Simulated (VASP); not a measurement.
# Ru in VASP: a series of runs, part 2 of 2

VASP 6.6.1. Earlier steps stand in the parts before.

## (3) Single point, LDA

Input file INCAR:

```
SYSTEM = Ru
ALGO = Normal ; DIPOL = 0.5 0.5 0.500
EDIFF = 1E-6 ; ENCUT = 520
GGA = CA ; IDIPOL = 3
ISIF = 2 ; ISMEAR = -1
LASPH = .True. ; LCHARG = .False.
LDIPOL = .True. ; LREAL = .False.
LWAVE = .False. ; NBANDS = 51
NELM = 60 ; PREC = Accurate
SIGMA = 0.08
```

Input file KPOINTS:

```
k-points
0
Gamma
  14 9 1
  0 0 0
```

Input file POSCAR:

```
Ru
1.0
    2.6749329043      0.0000000000      0.0000000000
    0.0000000000      4.2243485903      0.0000000000
    0.0000000000      0.0000000000     21.4053000000
Ru
6
Direct
    0.7500000000      0.7500000000      0.3737390665
    0.2500000000      0.2500000000      0.4098136192
    0.2500000000      0.7500000000      0.4819627237
    0.7500000000      0.2500000000      0.5180372763
    0.7500000000      0.7500000000      0.5901863808
    0.2500000000      0.2500000000      0.6262609335
```

Potentials or basis: VASP PAW LDA potentials, release 64 (Ru_pv).

Command:

```console
$ cat potpaw_LDA.64/Ru_pv/POTCAR > POTCAR
$ mpirun -np 1 vasp_std > vasp.out
```

OUTCAR:

```text
SYSTEM = Ru
   EDIFF = 1E-6
   ENCUT = 520
   GGA = CA
   ISIF = 2
   ISMEAR = -1
   LASPH = .True.
   LREAL = .False.
   NELM = 60
   PREC = Accurate

 ion  position               nearest neighbor table
   1  0.750  0.750  0.374-   2 2.62   2 2.62   2 2.62   2 2.62   3 2.67   3 2.67
   2  0.250  0.250  0.410-   3 2.62   3 2.62   1 2.62   1 2.62   1 2.62   1 2.62   4 2.67   4 2.67

   3  0.250  0.750  0.482-   2 2.62   2 2.62   4 2.62   4 2.62   4 2.62   4 2.62   5 2.67   5 2.67
                             1 2.67   1 2.67
   4  0.750  0.250  0.518-   5 2.62   5 2.62   3 2.62   3 2.62   3 2.62   3 2.62   2 2.67   2 2.67
                             6 2.67   6 2.67
   5  0.750  0.750  0.590-   4 2.62   4 2.62   6 2.62   6 2.62   6 2.62   6 2.62   3 2.67   3 2.67

   6  0.250  0.250  0.626-   5 2.62   5 2.62   5 2.62   5 2.62   4 2.67   4 2.67

  LATTYP: Found a simple orthorhombic cell.
 ALAT       =     2.6749329043
 B/A-ratio  =     1.5792353459
 C/A-ratio  =     8.0021820232

  Lattice vectors:

 A1 = (   2.6749329043,   0.0000000000,   0.0000000000)
 A2 = (   0.0000000000,   4.2243485903,   0.0000000000)
 A3 = (   0.0000000000,   0.0000000000,  21.4053000000)

Analysis of symmetry for initial positions (statically):
=====================================================================
 Subroutine PRICEL returns:
 Original cell was already a primitive cell.

 Routine SETGRP: Setting up the symmetry group for a
 simple orthorhombic supercell.

 Subroutine GETGRP returns: Found  8 space group operations
 (whereof  2 operations were pure point group operations)
 out of a pool of  8 trial point group operations.

The static configuration has the point symmetry S_2 .
 The point group associated with its full space group is D_2h.

Analysis of symmetry for dynamics (positions and initial velocities):
=====================================================================
 Subroutine PRICEL returns:
 Original cell was already a primitive cell.

 Routine SETGRP: Setting up the symmetry group for a
 simple orthorhombic supercell.

[... 142 lines left out ...]
   LEPSILON=     F    determine dielectric tensor
   LRPA    =     F    only Hartree local field effects (RPA)
 non-spin polarized calculation
  energy-cutoff  :      520.00
  volume of cell :      241.88
 maximum number of plane-waves:      6560
 NGX is ok and might be reduce to    20

 dipolmoment           0.000000      0.000000     -0.000000 electrons x Angstroem

 number of electron      83.9999993 magnetization

 dipolmoment           0.000000      0.000000      0.000000 electrons x Angstroem

 Free energy of the ion-electron system (eV)
  ---------------------------------------------------
  ext. energy  EPLUGINS =         0.00000000
  ---------------------------------------------------
  free energy    TOTEN  =       -59.11346707 eV

  energy without entropy =      -58.93495927  energy(sigma->0) =      -59.02421317

 E-fermi :   0.9318     XC(G=0):  -5.7952

 val. band max:        0.9256654772   @ k =   0.4286   0.3333   0.0000
 cond. band min:       0.9349356150   @ k =   0.2143   0.1111   0.0000
 fundamental gap:      0.0092701378
 Fermi energy:         0.9317918190

 k-point     1 :       0.0000    0.0000    0.0000
  band No.  band energies     occupation
      1     -42.6312      2.00000
      2     -42.3099      2.00000
      3     -42.2474      2.00000
      4     -42.1523      2.00000
      5     -42.0841      2.00000
      6     -41.9013      2.00000
[... 1285 lines left out ...]
     50       4.5876      0.00000
     51       5.3370      0.00000

 [... further k-points ...]

------------------------ aborting loop because EDIFF is reached ----------------------------------------

 vacuum level on the upper side and lower side of the slab       (xc-potential included)        -0.120        -0.120

  FORCE on cell =-STRESS in cart. coord.  units (eV):
  Direction    XX          YY          ZZ          XY          YZ          ZX
  --------------------------------------------------------------------------------------
  -------------------------------------------------------------------------------------
  Total       -7.1932534     -6.6634935     -4.9046632      0.0000000      0.0000000      0.0000000
  in kB      -47.6477041    -44.1386046    -32.4882123      0.0000000      0.0000000      0.0000000
  external PRESSURE =     -41.4248403 kB  Pullay stress =       0.0000000 kB

 VOLUME and BASIS-vectors are now :
 -----------------------------------------------------------------------------
  energy-cutoff  :      520.00
  volume of cell :      241.88
      direct lattice vectors                 reciprocal lattice vectors
     2.674932904  0.000000000  0.000000000     0.373841153  0.000000000  0.000000000
     0.000000000  4.224348590  0.000000000     0.000000000  0.236722888  0.000000000
     0.000000000  0.000000000 21.405300000     0.000000000  0.000000000  0.046717402

 POSITION                                       TOTAL-FORCE (eV/Angst)
 -----------------------------------------------------------------------------------
      2.00620      3.16826      8.00000         0.000000      0.000000      1.097256
      0.66873      1.05609      8.77218         0.000000     -0.000000     -0.282081
      0.66873      3.16826     10.31656         0.000000      0.000000     -0.014288
      2.00620      1.05609     11.08874         0.000000      0.000000      0.014288
      2.00620      3.16826     12.63312        -0.000000      0.000000      0.282081
      0.66873      1.05609     13.40530         0.000000     -0.000000     -1.097256
 -----------------------------------------------------------------------------------
    total drift:                                0.000000     -0.000000     -0.000000

  FREE ENERGIE OF THE ION-ELECTRON SYSTEM (eV)
  ---------------------------------------------------
  free  energy   TOTEN  =       -59.1134670696 eV

  energy  without entropy=      -58.9349592692  energy(sigma->0) =      -59.02421317

 vacuum level on the upper side and lower side of the slab         5.985         5.985
```

Wall time 11 min (1 thread of AMD EPYC 7R13 (Zen 3), shared host); peak memory 0.43 GiB.

What came out:

| Quantity | Value |
| --- | --- |
| Free energy | -59.1135 eV |
| Largest force | 1.097 eV/Å |
| Band gap on the k mesh | zero (bands 42 and 43 overlap by 1.31 eV) |

Forces in eV/Å, atoms in the order of the input:
```
Ru   0.000  0.000  1.097
Ru   0.000  0.000 -0.282
Ru   0.000  0.000 -0.014
Ru   0.000  0.000  0.014
Ru   0.000  0.000  0.282
Ru   0.000  0.000 -1.097
```

## (4) Single point, LDA

Input file INCAR:

```
ALGO = Normal ; DIPOL = 0.5 0.5 0.500
EDIFF = 1E-6 ; ENCUT = 520
GGA = CA ; IDIPOL = 3
ISIF = 2 ; ISMEAR = -1
LASPH = T ; LCHARG = F
LDIPOL = T ; LREAL = F
LWAVE = F ; NBANDS = 51
NELM = 100 ; PREC = Accurate
SIGMA = 0.08
```

Input file KPOINTS:

```
k-points
0
Gamma
  14 9 1
```

POSCAR is that of step 3.

Potentials or basis: VASP PAW LDA potentials, release 64 (Ru_pv).

Command:

```console
$ cat potpaw_LDA.64/Ru_pv/POTCAR > POTCAR
$ mpirun -np 1 vasp_std > vasp.out
```

OUTCAR:

```text
EDIFF = 1E-6
   ENCUT = 520
   GGA = CA
   ISIF = 2
   ISMEAR = -1
   LASPH = T
   LREAL = F
   NELM = 100
   PREC = Accurate

 ion  position               nearest neighbor table
   1  0.750  0.750  0.374-   2 2.62   2 2.62   2 2.62   2 2.62   3 2.67   3 2.67
   2  0.250  0.250  0.410-   3 2.62   3 2.62   1 2.62   1 2.62   1 2.62   1 2.62   4 2.67   4 2.67

   3  0.250  0.750  0.482-   2 2.62   2 2.62   4 2.62   4 2.62   4 2.62   4 2.62   5 2.67   5 2.67
                             1 2.67   1 2.67
   4  0.750  0.250  0.518-   5 2.62   5 2.62   3 2.62   3 2.62   3 2.62   3 2.62   2 2.67   2 2.67
                             6 2.67   6 2.67
   5  0.750  0.750  0.590-   4 2.62   4 2.62   6 2.62   6 2.62   6 2.62   6 2.62   3 2.67   3 2.67

   6  0.250  0.250  0.626-   5 2.62   5 2.62   5 2.62   5 2.62   4 2.67   4 2.67

[... 1513 lines left out ...]
  in kB      -47.6477041    -44.1386046    -32.4882123      0.0000000      0.0000000      0.0000000
  external PRESSURE =     -41.4248403 kB  Pullay stress =       0.0000000 kB

 VOLUME and BASIS-vectors are now :
 -----------------------------------------------------------------------------
  energy-cutoff  :      520.00
  volume of cell :      241.88
      direct lattice vectors                 reciprocal lattice vectors
     2.674932904  0.000000000  0.000000000     0.373841153  0.000000000  0.000000000
     0.000000000  4.224348590  0.000000000     0.000000000  0.236722888  0.000000000
     0.000000000  0.000000000 21.405300000     0.000000000  0.000000000  0.046717402

 POSITION                                       TOTAL-FORCE (eV/Angst)
 -----------------------------------------------------------------------------------
      2.00620      3.16826      8.00000         0.000000      0.000000      1.097256
      0.66873      1.05609      8.77218         0.000000     -0.000000     -0.282081
      0.66873      3.16826     10.31656         0.000000      0.000000     -0.014288
      2.00620      1.05609     11.08874         0.000000      0.000000      0.014288
      2.00620      3.16826     12.63312        -0.000000      0.000000      0.282081
      0.66873      1.05609     13.40530         0.000000     -0.000000     -1.097256
 -----------------------------------------------------------------------------------
    total drift:                                0.000000     -0.000000     -0.000000

  FREE ENERGIE OF THE ION-ELECTRON SYSTEM (eV)
  ---------------------------------------------------
  free  energy   TOTEN  =       -59.1134670696 eV

  energy  without entropy=      -58.9349592692  energy(sigma->0) =      -59.02421317

 vacuum level on the upper side and lower side of the slab         5.985         5.985
```

stdout:

```text
POSCAR found type information on POSCAR Ru
 POSCAR found :  1 types and       6 ions
 scaLAPACK will be used
 LDA part: xc-table for (Slater(with rela. corr.)+CA(PZ))
 , standard interpolation
 POSCAR, INCAR and KPOINTS ok, starting setup
 FFT: planning ... GRIDC
 FFT: planning ... GRID_SOFT
 FFT: planning ... GRID
 WAVECAR not read
 entering main loop
```

It took 8.9 min on 1 thread of AMD EPYC 7R13 (Zen 3), shared host; peak memory 0.43 GiB.

Results:

* Free energy: -59.1135 eV
* Largest force: 1.097 eV/Å
* Band gap on the k mesh: zero (bands 42 and 43 overlap by 1.31 eV)

Forces in eV/Å, atoms in the order of the input:
```
Ru   0.000  0.000  1.097
Ru   0.000  0.000 -0.282
Ru   0.000  0.000 -0.014
Ru   0.000  0.000  0.014
Ru   0.000  0.000  0.282
Ru   0.000  0.000 -1.097
```

Levels at points of the mesh, in eV from the Fermi level:
```tsv
k point	band 39	band 40	band 41	band 42	band 43	band 44	band 45	band 46
(0.00, 0.00, 0.00)	-1.49	-1.40	-1.15	-0.96	-0.37	-0.33	-0.01	0.01
(0.50, 0.00, 0.00)	0.09	0.09	0.21	0.21	1.01	1.01	1.55	1.55
```
